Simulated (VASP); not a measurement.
## C: single point with LDA

System: C, a slab with vacuum.

```xyz
2
Lattice="2.4562 0.0000 0.0000 -1.2281 2.3132 0.0000 0.0000 0.0000 8.5238" Properties=species:S:1:pos:R:3 pbc="T T T"
C     0.0000    1.5422    0.0000
C     1.2281    0.7711    0.0000
```

This cell differs from its parent crystal: strain +0.0875 x Voigt [0, 1, 0, 0, 0, 0].

* Program: VASP 6.6.1
* Task: single point
* Functional: LDA
* Potentials or basis: VASP PAW LDA potentials, release 64 (C)
* Cutoff: 600 eV
* k mesh: 24 × 24 × 6
* Occupations: gaussian, width 0.15 eV
* Spin: no spin polarisation
* Dipole correction: no
* Further INCAR settings: ALGO = Normal; EDIFF = 1e-06; NBANDS = 11

```yaml
Largest_force: 0.026 eV/Å
```

Forces in eV/Å, atoms in the order of the input:
```
C    0.000  0.026  0.000
C    0.000 -0.026  0.000
```

Wall time 4.6 min on 1 thread of Oxide Virtual Turin-like Processor (shared host), peak memory 0.37 GiB.

Caveat: the cell differs from its parent crystal (strain +0.0875 x Voigt [0, 1, 0, 0, 0, 0]); there is no dipole correction, which matters where the two faces differ.
